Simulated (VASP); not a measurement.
# BN (P6_3/mmc) in VASP: a series of runs

BN is run at these levels: r2SCAN; tasks: single point.

Program: VASP 6.6.1. These are calculated values, not measurements. Logs are shortened: lines on timing, memory, paths and dates and some standing lists are left out, and cuts for length are marked.

## Step 1: The cell of the first run

Symmetry: P6_3/mmc, No. 194, hexagonal system. The conventional cell has a = 2.501 Å, b = 2.501 Å, c = 6.893 Å, α = 90.00°, β = 90.00°, γ = 120.00°. B (site symmetry -6m2) has 3 N at 1.44 Å within 1.9 Å. N (site symmetry -6m2) has 3 B at 1.44 Å within 1.9 Å.

## Step 2: Single point, r2SCAN

Input file POSCAR:

```
BN
1.0
    2.5008381595      0.0000000000      0.0000000000
   -1.2504190798      2.1657893769      0.0000000000
    0.0000000000      0.0000000000      6.8931474372
B N
2 2
Direct
    0.3333333333      0.6666666667      0.2500000000
    0.6666666667      0.3333333333      0.7500000000
    0.6666666667      0.3333333333      0.2500000000
    0.3333333333      0.6666666667      0.7500000000
```

Input file INCAR.step1:

```
SYSTEM = BN
  PREC = Accurate
  ENCUT = 660
  ISMEAR = 0
  SIGMA = 0.01
  LREAL = .FALSE.
  LASPH = .TRUE.
  NELM = 120
  NBANDS = 16
  GGA = PE
  ALGO = Normal
  EDIFF = 1E-5
  LWAVE = .TRUE.
  LCHARG = .FALSE.
  GGA_COMPAT = .FALSE.
```

Input file INCAR.step2:

```
SYSTEM = BN
  PREC = Accurate
  ENCUT = 660
  EDIFF = 1E-6
  ISMEAR = 0
  SIGMA = 0.01
  LREAL = .FALSE.
  LASPH = .TRUE.
  NELM = 120
  ALGO = Normal
  ISIF = 2
  LWAVE = .FALSE.
  LCHARG = .TRUE.
  METAGGA = R2SCAN
  LMIXTAU = .TRUE.
  LELF = .TRUE.
  LVHAR = .TRUE.
  NBANDS = 16
  ISTART = 1
  GGA_COMPAT = .FALSE.
```

Input file KPOINTS:

```
Automatic mesh
0
Gamma
  9 9 4
  0 0 0.5
```

Potentials or basis: VASP PAW PBE potentials, release 64 (B, N).

Command:

```console
cat potpaw_PBE.64/B/POTCAR potpaw_PBE.64/N/POTCAR > POTCAR
cp INCAR.step1 INCAR
mpirun -np 1 vasp_std > vasp.out
cp INCAR.step2 INCAR
mpirun -np 1 vasp_std > vasp.out
```

OUTCAR:

```text
SYSTEM = BN
   PREC = Accurate
   ENCUT = 660
   EDIFF = 1E-6
   ISMEAR = 0
   LREAL = .FALSE.
   LASPH = .TRUE.
   NELM = 120
   ISIF = 2
   METAGGA = R2SCAN
   ISTART = 1

 ion  position               nearest neighbor table
   1  0.333  0.667  0.250-   3 1.44   3 1.44   3 1.44
   2  0.667  0.333  0.750-   4 1.44   4 1.44   4 1.44
   3  0.667  0.333  0.250-   1 1.44   1 1.44   1 1.44
   4  0.333  0.667  0.750-   2 1.44   2 1.44   2 1.44

  LATTYP: Found a hexagonal cell.
 ALAT       =     2.5008381595
 C/A-ratio  =     2.7563348756

  Lattice vectors:

 A1 = (   2.5008381595,   0.0000000000,   0.0000000000)
 A2 = (  -1.2504190798,   2.1657893769,   0.0000000000)
 A3 = (   0.0000000000,   0.0000000000,   6.8931474372)

Analysis of symmetry for initial positions (statically):
=====================================================================
 Subroutine PRICEL returns:
 Original cell was already a primitive cell.

 Routine SETGRP: Setting up the symmetry group for a
 hexagonal supercell.

 Subroutine GETGRP returns: Found 24 space group operations
 (whereof 12 operations were pure point group operations)
 out of a pool of 24 trial point group operations.

The static configuration has the point symmetry D_3d.
 The point group associated with its full space group is D_6h.

Analysis of symmetry for dynamics (positions and initial velocities):
=====================================================================
 Subroutine PRICEL returns:
 Original cell was already a primitive cell.

 Routine SETGRP: Setting up the symmetry group for a
 hexagonal supercell.

 Subroutine GETGRP returns: Found 24 space group operations
 (whereof 12 operations were pure point group operations)
 out of a pool of 24 trial point group operations.

The dynamic configuration has the point symmetry D_3d.
 The point group associated with its full space group is D_6h.

 Subroutine INISYM returns: Found 24 space group operations
 (whereof 12 operations are pure point group operations),
 and found     1 'primitive' translations

----------------------------------------------------------------------------------------

                                     Primitive cell
[... 91 lines left out ...]
   LASPH  =      T    aspherical Exc in radial PAW
   ENCUT  =  660.0 eV  48.51 Ry    6.96 a.u.   5.24  5.24 14.44*2*pi/ulx,y,z
   NELM   =    120;   NELMIN=  2; NELMDL=  0     # of ELM steps
   EDIFF  = 0.1E-05   stopping-criterion for ELM
   LREAL  =      F    real-space projection
   EDIFFG = 0.1E-04   stopping-criterion for IOM
   NSW    =      0    number of steps for IOM
   IBRION =     -1    ionic relax: 0-MD 1-quasi-New 2-CG
   NFREE  =      0    steps in history (QN), initial steepest desc. (CG)
   ISIF   =      2    stress and relaxation
   ISYM   =      2    0-nonsym 1-usesym 2-fastsym
   POTIM  = 0.5000    time-step for ionic-motion
   TEBEG  =    0.0;   TEEND  =   0.0 temperature during run
   PSTRESS=    0.0 pullay stress
   NELECT =      16.0000    total number of electrons
   NUPDOWN=      -1.0000    fix difference up-down
   EMIN   =  10.00;   EMAX   =-10.00  energy-range for DOS
   EFERMI =   0.00;   METHOD = LEGACY
   ISMEAR =     0;   SIGMA  =   0.01  broadening in eV -4-tet -1-fermi 0-gaus
   EFERMI_NEDOS =   21; number of points for ismear=-14 and -15
   IALGO  =     38    algorithm
   IMIX   =      4    mixing-type and parameters
     AMIX     =   0.40;   BMIX     =  1.00
     AMIX_MAG =   1.60;   BMIX_MAG =  1.00
  volume/ion in A,a.u.               =       9.33        62.99
  Fermi-wavevector in a.u.,A,eV,Ry     =   1.234265  2.332422 20.727248  1.523410
  Thomas-Fermi vector in A             =   2.368962
   LORBIT       =      0    0 simple, 1 ext, 2 COOP (PROOUT), +10 PAW based schemes
   METAGGA = R2SCAN    functional components
   LHFCALC =     F    Hartree Fock is set to
   AEXX    =    0.0000 exact exchange contribution
   IVDW    =     0    specifies the selected vdW correction
   LEPSILON=     F    determine dielectric tensor
   LRPA    =     F    only Hartree local field effects (RPA)
 non-spin polarized calculation
 Gauss-broadening in eV      SIGMA  =   0.01
  energy-cutoff  :      660.00
  volume of cell :       37.34
 maximum number of plane-waves:      1451
 NGX is ok and might be reduce to    24

 number of electron      16.0000000 magnetization

 Free energy of the ion-electron system (eV)
  ---------------------------------------------------
  ext. energy  EPLUGINS =         0.00000000
  ---------------------------------------------------
  free energy    TOTEN  =       -38.60097795 eV

  energy without entropy =      -38.60097795  energy(sigma->0) =      -38.60097795

 E-fermi :   1.7863     XC(G=0): -10.4939

 val. band max:        1.7248669988   @ k =   0.3333   0.3333   0.3750
 cond. band min:       6.8095150201   @ k =   0.4444   0.1111   0.1250
 fundamental gap:      5.0846480213
 Fermi energy:         1.7863189081

 k-point     1 :       0.0000    0.0000    0.1250
  band No.  band energies     occupation
      1     -17.0437      2.00000
      2     -16.8435      2.00000
      3      -4.4512      2.00000
      4      -2.7743      2.00000
      5       0.3831      2.00000
      6       0.3831      2.00000
[... 433 lines left out ...]
      3      -6.4648      2.00000
      4      -6.4183      2.00000
      5      -5.7424      2.00000
      6      -5.7424      2.00000
[... 8 lines left out ...]
     15      19.8126      0.00000
     16      20.3687      0.00000

------------------------ aborting loop because EDIFF is reached ----------------------------------------

  FORCE on cell =-STRESS in cart. coord.  units (eV):
  Direction    XX          YY          ZZ          XY          YZ          ZX
  --------------------------------------------------------------------------------------
  -------------------------------------------------------------------------------------
  Total        0.1697222      0.1697222     -0.0444426     -0.0000000      0.0000000     -0.0000000
  in kB        7.2833258      7.2833258     -1.9071747     -0.0000000      0.0000000     -0.0000000
  external PRESSURE =       4.2198256 kB  Pullay stress =       0.0000000 kB

 VOLUME and BASIS-vectors are now :
 -----------------------------------------------------------------------------
  energy-cutoff  :      660.00
  volume of cell :       37.34
      direct lattice vectors                 reciprocal lattice vectors
     2.500838160  0.000000000  0.000000000     0.399865939  0.230862708  0.000000000
    -1.250419080  2.165789377  0.000000000     0.000000000  0.461725416  0.000000000
     0.000000000  0.000000000  6.893147437     0.000000000  0.000000000  0.145071610

 POSITION                                       TOTAL-FORCE (eV/Angst)
 -----------------------------------------------------------------------------------
     -0.00000      1.44386      1.72329        -0.000000      0.000000     -0.000000
      1.25042      0.72193      5.16986         0.000000     -0.000000     -0.000000
      1.25042      0.72193      1.72329         0.000000     -0.000000      0.000000
     -0.00000      1.44386      5.16986         0.000000      0.000000      0.000000
 -----------------------------------------------------------------------------------
    total drift:                               -0.000000      0.000000      0.000000

  FREE ENERGIE OF THE ION-ELECTRON SYSTEM (eV)
  ---------------------------------------------------
  free  energy   TOTEN  =       -38.6009779494 eV

  energy  without entropy=      -38.6009779494  energy(sigma->0) =      -38.60097795
```

OUTCAR.step1:

```text
SYSTEM = BN
   PREC = Accurate
   ENCUT = 660
   ISMEAR = 0
   LREAL = .FALSE.
   LASPH = .TRUE.
   NELM = 120
[... 684 lines left out ...]
      1.25042      0.72193      5.16986         0.000000      0.000000      0.000000
      1.25042      0.72193      1.72329        -0.000000      0.000000      0.000000
     -0.00000      1.44386      5.16986        -0.000000     -0.000000     -0.000000
 -----------------------------------------------------------------------------------
    total drift:                               -0.000000      0.000000      0.000000

  FREE ENERGIE OF THE ION-ELECTRON SYSTEM (eV)
  ---------------------------------------------------
  free  energy   TOTEN  =       -35.1835463141 eV

  energy  without entropy=      -35.1835463141  energy(sigma->0) =      -35.18354631
```

OSZICAR.step1:

```text
N       E                     dE             d eps       ncg     rms          rms(c)
DAV:   1     0.671252047870E+02    0.67125E+02   -0.90255E+03   768   0.110E+03
DAV:   2    -0.344997950680E+02   -0.10162E+03   -0.91119E+02  1056   0.269E+02
DAV:   3    -0.387933168925E+02   -0.42935E+01   -0.42715E+01  1008   0.567E+01
DAV:   4    -0.388239450693E+02   -0.30628E-01   -0.30621E-01   928   0.481E+00
DAV:   5    -0.388242512045E+02   -0.30614E-03   -0.30613E-03  1016   0.470E-01    0.113E+01
DAV:   6    -0.355532768068E+02    0.32710E+01   -0.53096E+00  1024   0.194E+01    0.501E+00
DAV:   7    -0.352665299621E+02    0.28675E+00   -0.59734E-01  1064   0.578E+00    0.316E+00
DAV:   8    -0.351878770140E+02    0.78653E-01   -0.25224E-01  1000   0.342E+00    0.507E-01
DAV:   9    -0.351823184264E+02    0.55586E-02   -0.17714E-02   904   0.117E+00    0.201E-01
DAV:  10    -0.351834127733E+02   -0.10943E-02   -0.14219E-03   888   0.288E-01    0.376E-02
DAV:  11    -0.351835368375E+02   -0.12406E-03   -0.12542E-04  1032   0.962E-02    0.277E-02
DAV:  12    -0.351835463141E+02   -0.94767E-05   -0.32912E-05   856   0.427E-02
   1 F= -.35183546E+02 E0= -.35183546E+02  d E =-.582849E-55
```

Run time: 94 s. Hardware: 1 thread of Intel Xeon 8481C, shared host; peak memory 0.18 GiB.

Results:

| Quantity | Value |
| --- | --- |
| Free energy | -38.6010 eV |
| Pressure | 0.4 GPa |
| Band gap on the k mesh | 5.08 eV (least direct gap 5.40 eV) |

Stress tensor (GPa, compression positive):
```
 0.73  0.00  0.00
 0.00  0.73  0.00
 0.00  0.00 -0.19
```

Caveat: the PAW data sets were made with another functional, which shifts forces and pressure a little; a shifted mesh leaves out Γ, where band edges can lie.

## Step 3: Single point, r2SCAN

POSCAR is that of step 2.

Input file INCAR.step1:

```
SYSTEM = BN
  ALGO = Normal
  EDIFF = 1E-5
  ENCUT = 660
  GGA = PE
  GGA_COMPAT = .FALSE.
  ISMEAR = 1
  LASPH = .TRUE.
  LCHARG = .FALSE.
  LREAL = .FALSE.
  LWAVE = .TRUE.
  NBANDS = 16
  NELM = 120
  PREC = Accurate
  SIGMA = 0.05
```

Input file INCAR.step2:

```
SYSTEM = BN
  ALGO = Normal
  EDIFF = 1E-6
  ENCUT = 660
  GGA_COMPAT = .FALSE.
  ISIF = 2
  ISMEAR = 1
  ISTART = 1
  LASPH = .TRUE.
  LCHARG = .FALSE.
  LMIXTAU = .TRUE.
  LREAL = .FALSE.
  LWAVE = .FALSE.
  METAGGA = R2SCAN
  NBANDS = 16
  NELM = 120
  PREC = Accurate
  SIGMA = 0.05
```

Input file KPOINTS:

```
k-points
0
G
  9 9 4
  0 0 0
```

Potentials or basis: VASP PAW PBE potentials, release 64 (B, N).

Command:

```console
cat potpaw_PBE.64/B/POTCAR potpaw_PBE.64/N/POTCAR > POTCAR
cp INCAR.step1 INCAR
mpirun -np 1 vasp_std > vasp.out
cp INCAR.step2 INCAR
mpirun -np 1 vasp_std > vasp.out
```

It took 78 s on 1 thread of Intel Xeon 8481C, shared host; peak memory 0.19 GiB.

It converged, with:

* Free energy: -38.6009 eV
* Pressure: 0.4 GPa
* Band gap on the k mesh: 5.06 eV (least direct gap 5.37 eV)

Stress tensor (GPa, compression positive):
```
 0.73  0.00  0.00
 0.00  0.73  0.00
 0.00  0.00 -0.19
```

Levels at points of the mesh, in eV from the valence-band top:
```
           k point  band 5  band 6  band 7  band 8  band 9  band 10  band 11  band 12
(0.00, 0.00, 0.00)   -1.35   -1.35   -1.32   -1.32    5.38    10.57    12.34    12.34
(0.00, 0.00, 0.50)   -1.34   -1.34   -1.34   -1.34    7.67     7.67    12.39    12.39
```

Caveat: the PAW data sets were made with another functional, which shifts forces and pressure a little. A k mesh can miss the band edges.
